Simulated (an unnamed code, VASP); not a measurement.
# Ta in VASP and in the unnamed code

```
Ta
1.0
    -1.65936    1.65936    1.65936
     1.65936   -1.65936    1.65936
     1.65936    1.65936   -1.65936
Ta
1
Direct
  0.00000 0.00000 0.00000
```

Alike in both runs: functional PBE; k mesh 18 × 18 × 18; occupations gaussian, width 0.1 eV; no spin polarisation.

The unnamed code relaxed the structure, and its values are those at the end. VASP's run is a single point on that final structure, the one shown.

|  | VASP | unnamed code |
| --- | --- | --- |
| version | VASP 6.6.1 | unnamed code |
| potentials or method | VASP PAW PBE potentials, release 64 (Ta_pv) | scalar-relativistic, plane waves, PAW |
| plane-wave cutoff (eV) | 500 | 420 |
| valence electrons in the cell | 11 | 13 |

|  | VASP | unnamed code | unnamed code less VASP |
| --- | --- | --- | --- |
| gap on the k mesh at the Fermi level (eV) | none | none | - |
| pressure (GPa) | 0.1 | 0.0 | -0.09 |

A gap of «none» marks a metal or a gap that the smearing closes. VASP's potentials hold 11 valence electrons a cell and the unnamed code's 13, so a difference there can come from the potentials and not from the codes.

Neither program's run includes spin-orbit coupling.

Cost of the runs:

|  | VASP | unnamed code |
| --- | --- | --- |
| wall time | not given | 4.3 s |
| run on | 1 core | 2 threads |
| processor | Intel Xeon 8259CL | AMD EPYC 7R13 (Zen 3) |
| launch command | `mpirun -np 1 vasp_std > vasp.out` | `dft run input.yaml --threads 2 --pin off --max-ram 20480MiB --backend cpu --events-out ev --progress --plain --runs-dir out` |

Each time is that of a single run on a shared host, so it is rough. The unnamed code's time covers its whole relaxation, of 5 steps. The unnamed code was a development build. These times show the scale of the cost.
